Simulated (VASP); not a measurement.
Input of a VASP 6.6.1 run:

The input INCAR:

```
PREC = Accurate
ENCUT = 400
EDIFF = 1E-6
ISMEAR = 0
SIGMA = 0.05
LREAL = False
LASPH = True
NELM = 120
ALGO = Normal
ISIF = 2
LWAVE = False
LCHARG = False
NELECT = 56.0
NBANDS = 48
GGA_COMPAT = False
```

The input KPOINTS:

```
Automatic mesh
0
Gamma
  2 2 2
```

Contents of POSCAR:

```
Si
1.0
    0.0000000000      5.4300000000      5.4300000000
    5.4300000000      0.0000000000      5.4300000000
    5.4300000000      5.4300000000      0.0000000000
Si
17
Direct
   -0.0060614180     -0.0065404236     -0.0073371087
    0.1172375691      0.1151219153      0.1146856354
    0.0011899632      0.0002455801      0.4807045120
    0.1226976980      0.1236402394      0.6156415285
    0.0013262431      0.4811428177      0.0004752302
    0.1228737569      0.6164877532      0.1233612339
    0.0072290055      0.4980109576      0.4977739411
    0.1366521179      0.6199480663      0.6201296501
    0.4833116943     -0.0000310313      0.0000137201
    0.6171130755      0.1232020258      0.1227241252
    0.4969987109      0.0088482505      0.4971906077
    0.6210402394      0.1359137201      0.6197356354
    0.4971823204      0.4976351750      0.0092401473
    0.6211874770      0.6197464088      0.1367132597
    0.5098992634      0.5090022099      0.5099027624
    0.6326649171      0.6343671271      0.6347032228
    0.8662644567      0.8641290976      0.8637469613
```

Potentials or basis: VASP PAW LDA potentials, release 64 (Si).

The run is started by

```bash
$ cat potpaw_LDA.64/Si/POTCAR > POTCAR
$ mpirun -np 1 vasp_std > vasp.out
```

Predict the largest force.

0.293 eV/Å.

Forces on the atoms (eV/Å):
```
Si   0.115  0.107  0.112
Si  -0.079 -0.065 -0.063
Si  -0.080 -0.079  0.185
Si  -0.107 -0.107 -0.085
Si  -0.077  0.189 -0.077
Si  -0.108 -0.082 -0.106
Si  -0.062 -0.034 -0.032
Si   0.196  0.004  0.003
Si   0.197 -0.077 -0.078
Si  -0.078 -0.106 -0.104
Si  -0.033 -0.077 -0.027
Si  -0.002  0.201  0.003
Si  -0.030 -0.026 -0.074
Si   0.000  0.004  0.203
Si   0.031  0.030  0.026
Si   0.175  0.168  0.165
Si  -0.058 -0.050 -0.049
```

Caveat: the k points lie up to 0.50 Å⁻¹ apart, too coarse for converged energies and pressures of a metal; the cell carries a net charge on a neutralising background, which shifts energy and pressure.

Timing: the LDA single point behind this (17 atoms in its input) took 1.8 min of wall time on one MPI rank of Intel Xeon (Emerald Rapids). The host was shared with other jobs, which can slow a run.
